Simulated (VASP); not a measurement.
A run of VASP 6.6.1:

File POSCAR:

```
Os
1.0
    0.0000000000      2.6441065415      2.6441065415
    2.6441065415      0.0000000000      2.6441065415
    2.6441065415      2.6441065415      0.0000000000
Os
2
Direct
    0.1250000000      0.1250000000      0.1250000000
    0.8750000000      0.8750000000      0.8750000000
```

The input INCAR.step1:

```
PREC     = Accurate       # precision mode
ENCUT    = 520            # plane-wave cutoff, eV
ISMEAR   = -1             # smearing method
SIGMA    = 0.1            # smearing width, eV
LREAL    = F              # projectors in reciprocal space
LASPH    = T              # aspherical terms in the spheres
NELM     = 100            # most SCF steps
NBANDS   = 15             # bands
GGA      = PE             # functional
ALGO     = Normal         # electronic algorithm
EDIFF    = 1E-4           # SCF threshold, eV
LWAVE    = T              # write WAVECAR
LCHARG   = F              # write CHGCAR
```

Contents of INCAR.step2:

```
PREC     = Accurate       # precision mode
ENCUT    = 520            # plane-wave cutoff, eV
EDIFF    = 1E-6           # SCF threshold, eV
ISMEAR   = -1             # smearing method
SIGMA    = 0.1            # smearing width, eV
LREAL    = F              # projectors in reciprocal space
LASPH    = T              # aspherical terms in the spheres
NELM     = 100            # most SCF steps
ALGO     = Normal         # electronic algorithm
ISIF     = 2              # what is computed and relaxed
LWAVE    = F              # write WAVECAR
LCHARG   = F              # write CHGCAR
METAGGA  = R2SCAN         # meta-GGA
LMIXTAU  = T            
NBANDS   = 15             # bands
ISTART   = 1
```

The input KPOINTS:

```
Automatic mesh
0
Gamma
  11 11 11
```

Potentials or basis: VASP PAW PBE potentials, release 64 (Os).

Command:

```sh
$ cat potpaw_PBE.64/Os/POTCAR > POTCAR
$ cp INCAR.step1 INCAR
$ mpirun -np 1 vasp_std > vasp.out
$ cp INCAR.step2 INCAR
$ mpirun -np 1 vasp_std > vasp.out
```

Hardware: 1 thread of Intel(R) Xeon(R) Processor (Emerald Rapids), on a shared host.

Estimate the wall time of this run.

It took 3.2 min on 1 thread of Intel(R) Xeon(R) Processor (Emerald Rapids) (shared host), peak memory 0.18 GiB. Counts: k points 56.
